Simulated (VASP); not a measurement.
# AlN (P6_3mc) in VASP: a series of runs

AlN is run at these levels: PBE; tasks: relaxation of shape and atoms at fixed volume, single point.

Everything below comes from runs of VASP 6.6.1. Logs are shortened: lines on timing, memory, paths and dates and some standing lists are left out, and cuts for length are marked.

**Measured values to compare with.**

From “Structural and optical properties of self-assembled AlN nanowires grown on SiO2/Si substrates by molecular beam epitaxy”, 2024, arxiv:2402.00216, for a bulk crystal of AlN at 0 K: band gap 6.0343 eV (an exciton energy, a little under the gap).

How close the calculation comes is told below.

### Step 1. The cell of the first run

It takes space group P6_3mc (No. 186, hexagonal). Conventional cell: a = 3.190 Å, b = 3.190 Å, c = 5.121 Å, α = 90.00°, β = 90.00°, γ = 120.00°. Within 2.6 Å of Al (site symmetry 3m) lie 4 N at 1.94 to 1.95 Å. N (site symmetry 3m) has 4 Al at 1.94 to 1.95 Å within 2.6 Å.

### Step 2. Relaxation of shape and atoms at fixed volume, PBE (11.28 Å³/atom)

Contents of INCAR:

```
PREC     = Accurate       # precision mode
ENCUT    = 600            # plane-wave cutoff, eV
EDIFF    = 1E-7           # SCF threshold, eV
ISMEAR   = 0              # smearing method
SIGMA    = 0.02           # smearing width, eV
LREAL    = False          # projectors in reciprocal space
LASPH    = True           # aspherical terms in the spheres
NELM     = 120            # most SCF steps
ALGO     = Normal         # electronic algorithm
ISIF     = 4              # what is computed and relaxed
LWAVE    = False          # write WAVECAR
LCHARG   = False          # write CHGCAR
GGA      = PE             # functional
IBRION   = 2              # ionic algorithm
NSW      = 50             # ionic steps
EDIFFG   = -0.01          # ionic threshold
GGA_COMPAT= False        
NELMIN   = 4
```

Contents of KPOINTS:

```
Automatic mesh
0
Gamma
  9 9 6
```

Contents of POSCAR:

```
AlN
1.0
    3.1900105635      0.0000000000      0.0000000000
   -1.5950052818      2.7626301864      0.0000000000
    0.0000000000      0.0000000000      5.1213612542
Al N
2 2
Direct
    0.3333333333      0.6666666667     -0.0006077535
    0.6666666667      0.3333333333      0.4993922465
    0.3333333333      0.6666666667      0.3806077535
    0.6666666667      0.3333333333      0.8806077535
```

Potentials or basis: VASP PAW PBE potentials, release 64 (Al, N).

Run with:

```sh
$ cat potpaw_PBE.64/Al/POTCAR potpaw_PBE.64/N/POTCAR > POTCAR
$ mpirun -np 1 vasp_std > vasp.out
```

OUTCAR:

```text
PREC = Accurate
   ENCUT = 600
   EDIFF = 1E-7
   ISMEAR = 0
   LREAL = False
   LASPH = True
   NELM = 120
   ISIF = 4
   GGA = PE
   IBRION = 2
   NSW = 50
   EDIFFG = -0.01
   NELMIN = 4

 ion  position               nearest neighbor table
   1  0.333  0.667  0.999-   4 1.94   4 1.94   4 1.94   3 1.95   2 3.15   2 3.15   2 3.15   2 3.15
                             2 3.15   2 3.15
   2  0.667  0.333  0.499-   3 1.94   3 1.94   3 1.94   4 1.95   1 3.15   1 3.15   1 3.15   1 3.15
                             1 3.15   1 3.15
   3  0.333  0.667  0.381-   2 1.94   2 1.94   2 1.94   1 1.95
   4  0.667  0.333  0.881-   1 1.94   1 1.94   1 1.94   2 1.95

  LATTYP: Found a hexagonal cell.
 ALAT       =     3.1900105635
 C/A-ratio  =     1.6054370831

  Lattice vectors:

 A1 = (   3.1900105635,   0.0000000000,   0.0000000000)
 A2 = (  -1.5950052818,   2.7626301864,   0.0000000000)
 A3 = (   0.0000000000,   0.0000000000,   5.1213612542)

Analysis of symmetry for initial positions (statically):
=====================================================================
 Subroutine PRICEL returns:
 Original cell was already a primitive cell.

 Routine SETGRP: Setting up the symmetry group for a
 hexagonal supercell.

 Subroutine GETGRP returns: Found 12 space group operations
 (whereof  6 operations were pure point group operations)
 out of a pool of 24 trial point group operations.

The static configuration has the point symmetry C_3v.
 The point group associated with its full space group is C_6v.

Analysis of symmetry for dynamics (positions and initial velocities):
=====================================================================
 Subroutine PRICEL returns:
 Original cell was already a primitive cell.

 Routine SETGRP: Setting up the symmetry group for a
 hexagonal supercell.

 Subroutine GETGRP returns: Found 12 space group operations
 (whereof  6 operations were pure point group operations)
 out of a pool of 24 trial point group operations.

The dynamic configuration has the point symmetry C_3v.
 The point group associated with its full space group is C_6v.

 Subroutine INISYM returns: Found 12 space group operations
 (whereof  6 operations are pure point group operations),
 and found     1 'primitive' translations

----------------------------------------------------------------------------------------

                                     Primitive cell

  volume of cell :      45.1336

  direct lattice vectors                    reciprocal lattice vectors
     3.190010564  0.000000000  0.000000000     0.313478586  0.180986946  0.000000000
    -1.595005282  2.762630186  0.000000000     0.000000000  0.361973892  0.000000000
     0.000000000  0.000000000  5.121361254     0.000000000  0.000000000  0.195260586

  length of vectors
     3.190010564  3.190010564  5.121361254     0.361973892  0.361973892  0.195260586

  position of ions in fractional coordinates (direct lattice)
     0.333333333  0.666666667  0.999392247
     0.666666667  0.333333333  0.499392247
     0.333333333  0.666666667  0.380607754
     0.666666667  0.333333333  0.880607754

  ion indices of the primitive-cell ions
   primitive index   ion index
                 1           1
                 2           2
                 3           3
                 4           4

----------------------------------------------------------------------------------------

 KPOINTS: Automatic mesh

Automatic generation of k-mesh.
 Grid dimensions read from file:
 generate k-points for:    9    9    6

 Generating k-lattice:

  Cartesian coordinates                     Fractional coordinates (reciprocal lattice)
[... 78 lines left out ...]
   IMIX   =      4    mixing-type and parameters
     AMIX     =   0.40;   BMIX     =  1.00
     AMIX_MAG =   1.60;   BMIX_MAG =  1.00
  volume/ion in A,a.u.               =      11.28        76.14
  Fermi-wavevector in a.u.,A,eV,Ry     =   1.158639  2.189510 18.265057  1.342444
  Thomas-Fermi vector in A             =   2.295239
[... 40 lines left out ...]

 POSITION                                       TOTAL-FORCE (eV/Angst)
 -----------------------------------------------------------------------------------
     -0.00000      1.84175      5.11825         0.000000     -0.000000      0.013819
      1.59501      0.92088      2.55757        -0.000000      0.000000      0.013819
     -0.00000      1.84175      1.94923         0.000000     -0.000000     -0.013819
      1.59501      0.92088      4.50991        -0.000000      0.000000     -0.013819
 -----------------------------------------------------------------------------------
    total drift:                               -0.000000      0.000000     -0.000942

  FREE ENERGIE OF THE ION-ELECTRON SYSTEM (eV)
  ---------------------------------------------------
  free  energy   TOTEN  =       -29.6967162200 eV

  energy  without entropy=      -29.6967162200  energy(sigma->0) =      -29.69671622

--------------------------------------- Ionic step        2  -------------------------------------------

 number of electron      15.9999998 magnetization

 Free energy of the ion-electron system (eV)
  ---------------------------------------------------
  ext. energy  EPLUGINS =         0.00000000
  ---------------------------------------------------
  free energy    TOTEN  =       -29.69680293 eV

  energy without entropy =      -29.69680293  energy(sigma->0) =      -29.69680293

 E-fermi :   5.5256     XC(G=0): -10.5780

 val. band max:        5.4095419839   @ k =   0.0000   0.0000   0.0000
 cond. band min:       8.9677737583   @ k =   0.0000   0.0000   0.0000
 fundamental gap:      3.5582317744
 Fermi energy:         5.5256423459

 k-point     1 :       0.0000    0.0000    0.0000
  band No.  band energies     occupation
      1      -9.3050      2.00000
      2      -7.4045      2.00000
      3      -0.2374      2.00000
      4       4.6214      2.00000
      5       4.6214      2.00000
      6       5.2422      2.00000
      7       5.2422      2.00000
      8       5.4095      2.00000
      9       8.9678      0.00000
     10      11.4617      0.00000
     11      15.4025      0.00000
     12      16.0555      0.00000
[... 331 lines left out ...]
 k-point    24 :       0.3333    0.3333    0.1667
  band No.  band energies     occupation
      1      -7.0624      2.00000
      2      -7.0624      2.00000
      3       1.0606      2.00000
      4       1.4037      2.00000
      5       1.4037      2.00000
      6       2.9201      2.00000
      7       3.6304      2.00000
      8       3.6304      2.00000
      9      10.7885      0.00000
     10      13.3985      0.00000
     11      14.0430      0.00000
     12      14.0430      0.00000

 [... further k-points ...]

------------------------ aborting loop because EDIFF is reached ----------------------------------------

  FORCE on cell =-STRESS in cart. coord.  units (eV):
  Direction    XX          YY          ZZ          XY          YZ          ZX
  --------------------------------------------------------------------------------------
  -------------------------------------------------------------------------------------
  Total       -2.9387608     -2.9387608     -2.9190423      0.0000000      0.0000000     -0.0000000
  in kB     -104.3216721   -104.3216721   -103.6216944      0.0000000      0.0000000     -0.0000000
  external PRESSURE =    -104.0883462 kB  Pullay stress =       0.0000000 kB

 VOLUME and BASIS-vectors are now :
 -----------------------------------------------------------------------------
  energy-cutoff  :      600.00
  volume of cell :       45.13
      direct lattice vectors                 reciprocal lattice vectors
     3.188641224  0.000000000  0.000000000     0.313613207  0.181064669  0.000000000
    -1.594320612  2.761444304  0.000000000    -0.000000000  0.362129339  0.000000000
     0.000000000  0.000000000  5.125760863     0.000000000 -0.000000000  0.195092987

 POSITION                                       TOTAL-FORCE (eV/Angst)
 -----------------------------------------------------------------------------------
     -0.00000      1.84096      5.12331        -0.000000     -0.000000      0.009925
      1.59432      0.92048      2.56043        -0.000000     -0.000000      0.009925
     -0.00000      1.84096      1.95024         0.000000      0.000000     -0.009925
      1.59432      0.92048      4.51312         0.000000     -0.000000     -0.009925
 -----------------------------------------------------------------------------------
    total drift:                               -0.000000      0.000000     -0.000905

  FREE ENERGIE OF THE ION-ELECTRON SYSTEM (eV)
  ---------------------------------------------------
  free  energy   TOTEN  =       -29.6968029344 eV

  energy  without entropy=      -29.6968029344  energy(sigma->0) =      -29.69680293

 reached required accuracy - stopping structural energy minimisation
```

It took 46 s on 1 thread of Intel Xeon 8481C, shared host; peak memory 0.18 GiB.

Results:

| Item | Value |
| --- | --- |
| Free energy | -29.6968 eV |
| Energy gained by relaxing | 0.0 meV/atom |
| Ionic steps | 2 |
| Pressure after relaxing | -10.4 GPa |
| Largest force after relaxing | 0.010 eV/Å |
| Band gap on the k mesh | 3.56 eV |

Forces in eV/Å, atoms in the order of the input:
```
Al   0.000  0.000  0.010
Al   0.000  0.000  0.010
N    0.000  0.000 -0.010
N    0.000  0.000 -0.010
```

Final structure:
```
Al N
1.0
     3.18864    0.00000    0.00000
    -1.59432    2.76144    0.00000
     0.00000    0.00000    5.12576
Al N
2 2
Direct
  0.33333 0.66667 0.99952
  0.66667 0.33333 0.49952
  0.33333 0.66667 0.38048
  0.66667 0.33333 0.88048
```

### Step 3. Single point, PBE (10.33 Å³/atom)

This run uses another cell than the first one, of 10.33 Å³/atom.

Contents of INCAR:

```
PREC = Accurate ; ENCUT = 600
EDIFF = 1E-6 ; ISMEAR = 0
SIGMA = 0.02 ; LREAL = False
LASPH = True ; NELM = 120
ALGO = Normal ; ISIF = 2
LWAVE = False ; LCHARG = False
GGA = PE ; NBANDS = 16
GGA_COMPAT = False
```

Contents of KPOINTS:

```
regular mesh
0
Gamma
  9 9 6
```

Contents of POSCAR:

```
AlN
1.0
    3.0999811728      0.0000000000      0.0000000000
   -1.5499905864      2.6846624469      0.0000000000
    0.0000000000      0.0000000000      4.9626930061
Al N
2 2
Direct
    0.3333333333      0.6666666667     -0.0009246038
    0.6666666667      0.3333333333      0.4990753962
    0.3333333333      0.6666666667      0.3809246038
    0.6666666667      0.3333333333      0.8809246038
```

Potentials or basis: VASP PAW PBE potentials, release 64 (Al, N).

Run with:

```sh
$ cat potpaw_PBE.64/Al/POTCAR potpaw_PBE.64/N/POTCAR > POTCAR
$ mpirun -np 1 vasp_std > vasp.out
```

Run time: 35 s. Hardware: 1 thread of Intel Xeon 8481C, shared host; peak memory 0.19 GiB.

It converged, with:

* Free energy: -29.7607 eV
* Pressure: 5.9 GPa
* Largest force: 0.008 eV/Å
* Band gap on the k mesh: 4.30 eV

Forces on the atoms (eV/Å):
```
Al   0.000  0.000 -0.008
Al   0.000  0.000 -0.008
N    0.000  0.000  0.008
N    0.000  0.000  0.008
```

Levels at points of the mesh, in eV from the valence-band top:
```csv
k point,band 4,band 5,band 6,band 7,band 8,band 9,band 10,band 11,band 12,band 13
"(0.00, 0.00, 0.00)",-0.88,-0.88,-0.22,-0.22,0.00,4.30,6.75,10.70,11.23,11.23
"(0.00, 0.00, 0.50)",-3.35,-0.56,-0.56,-0.56,-0.56,6.56,6.56,10.41,10.41,11.54
```

Caveat: the cell stands under pressure. A k mesh can miss the band edges.

### Step 4. Relaxation of shape and atoms at fixed volume, PBE (9.69 Å³/atom)

This run uses another cell than the first one, of 9.69 Å³/atom.

Contents of INCAR:

```
SYSTEM = AlN
ALGO     = Normal         ! electronic algorithm
EDIFF    = 1E-7           ! SCF threshold, eV
EDIFFG   = -0.01          ! ionic threshold
ENCUT    = 600            ! plane-wave cutoff, eV
GGA      = PE             ! functional
GGA_COMPAT= .FALSE.      
IBRION   = 2              ! ionic algorithm
ISIF     = 4              ! what is computed and relaxed
ISMEAR   = 0              ! smearing method
LASPH    = .TRUE.         ! aspherical terms in the spheres
LCHARG   = .FALSE.        ! write CHGCAR
LREAL    = .FALSE.        ! projectors in reciprocal space
LWAVE    = .FALSE.        ! write WAVECAR
NELM     = 120            ! most SCF steps
NELMIN   = 4            
NSW      = 50             ! ionic steps
PREC     = Accurate       ! precision mode
SIGMA    = 0.02           ! smearing width, eV
```

Contents of KPOINTS:

```
k-points
0
G
  9 9 6
  0 0 0
```

Contents of POSCAR:

```
AlN
1.0
    3.0378671983      0.0000000000      0.0000000000
   -1.5189335991      2.6308701670      0.0000000000
    0.0000000000      0.0000000000      4.8480558223
Al N
2 2
Direct
    0.3333333333      0.6666666667     -0.0014193369
    0.6666666667      0.3333333333      0.4985806631
    0.3333333333      0.6666666667      0.3814193369
    0.6666666667      0.3333333333      0.8814193369
```

Run with:

```sh
$ cat potpaw_PBE.64/Al/POTCAR potpaw_PBE.64/N/POTCAR > POTCAR
$ mpirun -np 1 vasp_std > vasp.out
```

It took 53 s on 1 thread of Intel Xeon 8481C, shared host; peak memory 0.17 GiB.

It converged, with:

| Item | Value |
| --- | --- |
| Free energy | -29.5456 eV |
| Energy gained by relaxing | 0.0 meV/atom |
| Ionic steps | 6 |
| Pressure after relaxing | 21.5 GPa |
| Band gap on the k mesh | 4.84 eV |

The path:
| step | energy change (eV) | largest force (eV/Å) | pressure (GPa) | volume (Å³) |
| --- | --- | --- | --- | --- |
| 1 | 0.0000 | 0.0164 | 21.53 | 38.75 |
| 2 | -0.0001 | 0.0184 | 21.49 | 38.75 |
| 3 | -0.0002 | 0.0197 | 21.48 | 38.75 |
| 4 | -0.0002 | 0.0203 | 21.47 | 38.75 |
| 5 | -0.0001 | 0.0283 | 21.45 | 38.75 |
| 6 | -0.0002 | 0.0001 | 21.46 | 38.75 |

Final structure:
```cif
data_structure
_symmetry_space_group_name_H-M 'P 1'
_symmetry_Int_Tables_number 1
_cell_length_a 3.0408
_cell_length_b 3.0408
_cell_length_c 4.8387
_cell_angle_alpha 90.000
_cell_angle_beta 90.000
_cell_angle_gamma 120.000
_cell_volume 38.75
loop_
_atom_site_label
_atom_site_type_symbol
_atom_site_fract_x
_atom_site_fract_y
_atom_site_fract_z
_atom_site_occupancy
Al1 Al 0.33333 0.66667 0.99814 1
Al2 Al 0.66667 0.33333 0.49814 1
N1 N 0.33333 0.66667 0.38186 1
N2 N 0.66667 0.33333 0.88186 1
```

Levels at points of the mesh, in eV from the valence-band top:
```
           k point  band 6  band 7  band 8  band 9  band 10  band 11
(0.00, 0.00, 0.00)   -0.31   -0.31    0.00    4.84     7.22    11.24
(0.00, 0.00, 0.50)   -0.66   -0.66   -0.66    7.06     7.06    10.93
```

### Step 5. Single point, PBE

This run uses another cell than the first one, of 10.64 Å³/atom.

Contents of INCAR:

```
ALGO     = Normal         # electronic algorithm
EDIFF    = 1E-6           # SCF threshold, eV
ENCUT    = 600            # plane-wave cutoff, eV
GGA      = PE             # functional
GGA_COMPAT= F            
ISIF     = 2              # what is computed and relaxed
ISMEAR   = 0              # smearing method
LASPH    = T              # aspherical terms in the spheres
LCHARG   = F              # write CHGCAR
LREAL    = F              # projectors in reciprocal space
LWAVE    = F              # write WAVECAR
NBANDS   = 16             # bands
NELM     = 120            # most SCF steps
PREC     = Accurate       # precision mode
SIGMA    = 0.02           # smearing width, eV
```

Contents of KPOINTS:

```
k-points
0
Gamma
  9 9 6
```

Contents of POSCAR:

```
AlN
1.0
    3.1301647408      0.0000000000      0.0000000000
   -1.5650823704      2.7108021836      0.0000000000
    0.0000000000      0.0000000000      5.0179854582
Al N
2 2
Direct
    0.3333333333      0.6666666667     -0.0007706573
    0.6666666667      0.3333333333      0.4992293427
    0.3333333333      0.6666666667      0.3807706573
    0.6666666667      0.3333333333      0.8807706573
```

Run with:

```sh
$ cat potpaw_PBE.64/Al/POTCAR potpaw_PBE.64/N/POTCAR > POTCAR
$ mpirun -np 1 vasp_std > vasp.out
```

Run time: 44 s. Hardware: 1 thread of Intel Xeon 8481C, shared host; peak memory 0.19 GiB.

Results (log left out):

| Item | Value |
| --- | --- |
| Free energy | -29.7835 eV |
| Pressure | -0.4 GPa |
| Band gap on the k mesh | 4.04 eV |

Levels at points of the mesh, in eV from the valence-band top:
```tsv
k point	band 6	band 7	band 8	band 9	band 10	band 11
(0.00, 0.00, 0.00)	-0.20	-0.20	0.00	4.04	6.51	10.46
(0.00, 0.00, 0.50)	-0.53	-0.53	-0.53	6.31	6.31	10.17
```

### Step 6. The runs side by side

| task | cell | gap on the mesh (eV) | pressure (GPa) | largest force (eV/Å) |
| --- | --- | --- | --- | --- |
| relaxation of shape and atoms at fixed volume | relaxed from a = 3.190, b = 3.190, c = 5.121 Å, angles 90.0, 90.0, 120.0°, 4 atoms, atomic positions A | 3.56 | -10.4 | 0.01 |
| single point | a = 3.100, b = 3.100, c = 4.963 Å, angles 90.0, 90.0, 120.0°, 4 atoms, atomic positions B | 4.30 | 5.9 | 0.01 |
| relaxation of shape and atoms at fixed volume | relaxed from a = 3.038, b = 3.038, c = 4.848 Å, angles 90.0, 90.0, 120.0°, 4 atoms, atomic positions C | 4.84 | 21.5 | - |
| single point | a = 3.130, b = 3.130, c = 5.018 Å, angles 90.0, 90.0, 120.0°, 4 atoms, atomic positions D | 4.04 | -0.4 | - |

Alike in all rows: level PBE; potentials or basis VASP PAW PBE potentials, release 64 (Al, N); no spin polarisation; k mesh 9 × 9 × 6; cutoff (eV) 600; smearing gaussian 0.02 eV.

Caveats: the cell stands under pressure (at least some runs).

Total energies depend on the potentials used, so only differences within one code and one set of settings carry meaning.

### Step 7. Against experiment

Step 5. Against the measured gap of AlN, 6.0343 eV (an exciton energy, a little under the gap; 0 K; quoted in “Structural and optical properties of self-assembled AlN nanowires grown on SiO2/Si substrates by molecular beam epitaxy”, 2024, arxiv:2402.00216), the calculated 4.04 eV is off by -1.99 eV. 2 values of this kind are on record (6.034 to 6.0343 eV); this one was drawn at random. The value is that of PBE, without temperature or zero-point motion. Semilocal functionals fall short of measured gaps as a rule.
